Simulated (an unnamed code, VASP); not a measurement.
TaN: VASP beside the unnamed code

Contents of INCAR:

```
ALGO     = Normal         # electronic algorithm
EDIFF    = 1E-6           # SCF threshold, eV
EDIFFG   = -0.02          # ionic threshold
ENCUT    = 600            # plane-wave cutoff, eV
GGA      = PE             # functional
IBRION   = 2              # ionic algorithm
ISIF     = 3              # what is computed and relaxed
ISMEAR   = 0              # smearing method
LASPH    = True           # aspherical terms in the spheres
LCHARG   = False          # write CHGCAR
LREAL    = False          # projectors in reciprocal space
LWAVE    = False          # write WAVECAR
NELM     = 100            # most SCF steps
NSW      = 70             # ionic steps
PREC     = Accurate       # precision mode
SIGMA    = 0.1            # smearing width, eV
```

The input KPOINTS:

```
k-points
0
Gamma
  12 12 12
```

POSCAR

```
TaN
1.0
    5.2084956200      0.0000000000      0.0000000000
   -2.6042478100      4.5106892600      0.0000000000
    0.0000000000      0.0000000000      2.9147477100
Ta N
3 3
Direct
    0.0000000000      0.0000000000      0.0000000000
    0.3333333400      0.6666666900      0.5000000000
    0.6666666900      0.3333333400      0.5000000000
    0.3923921600      0.0000000000      0.0000000000
    0.6076078400      0.6076078400      0.0000000000
    0.0000000000      0.3923921600      0.0000000000
```

Input for the unnamed code:

```yaml
crystal:
  lattice:
    - [5.20849562, 0.0, 0.0]
    - [-2.60424781, 4.51068926, 0.0]
    - [0.0, 0.0, 2.91474771]
  atoms:
    - { symbol: Ta, position: [0.0, 0.0, 0.0] }
    - { symbol: Ta, position: [0.33333334, 0.66666669, 0.5] }
    - { symbol: Ta, position: [0.66666669, 0.33333334, 0.5] }
    - { symbol: "N", position: [0.39239216, 0.0, 0.0] }
    - { symbol: "N", position: [0.60760784, 0.60760784, 0.0] }
    - { symbol: "N", position: [0.0, 0.39239216, 0.0] }
basis:
  ecutwfc: 420
kpoints:
  mp_grid: { grid: [12, 12, 12] }
hamiltonian:
  xc: pbe
scf:
  occupations: { method: gaussian, width: 0.1 }
output:
  forces: true
  stress: true
  eigenvalues: true
relax:
  adjacent_minimum: "off"
  f_tol: 0.02
  max_steps: 50
  cell: { stress_tol: 0.1 }
```

Alike in both runs: task relaxation of cell and atoms; functional PBE; k mesh 12 × 12 × 12; occupations gaussian, width 0.1 eV; no spin polarisation.

```csv
,VASP,unnamed code
version,VASP 6.6.1,unnamed code
potentials or method,"VASP PAW PBE potentials, release 64 (Ta_pv, N)","scalar-relativistic, plane waves, PAW"
plane-wave cutoff (eV),600,420
valence electrons in the cell,48,54
```

```csv
,VASP,unnamed code,unnamed code less VASP
"gap on the k mesh at the Fermi level, each at its own relaxed structure (eV)",none,none,-
relaxed volume (Å³/atom),11.54,11.52,-0.024
relaxed length of the cell vector where the two differ most in proportion (Å),2.925,2.923,-0.0026
```

A gap of «none» marks a metal or a gap that the smearing closes. VASP's potentials hold 48 valence electrons a cell and the unnamed code's 54, so a difference there can come from the potentials and not from the codes. The unnamed code's warnings: structure snapped to symmetry.

Neither program's run includes spin-orbit coupling.

Time and hardware:

|  | VASP | unnamed code |
| --- | --- | --- |
| wall time | not given | 181 s |
| run on | 1 core | 1 thread |
| processor | Intel Xeon 8259CL | Arm Neoverse V1 |
| launch command | `mpirun -np 1 vasp_std > vasp.out` | `dft run input.yaml --threads 1 --pin off --max-ram 2560MiB --backend cpu --events-out ev --progress --plain --runs-dir out` |

Each time is that of a single run on a host shared with other jobs, which can slow it. The unnamed code's time covers its whole relaxation, of 6 steps. The unnamed code was a development build.
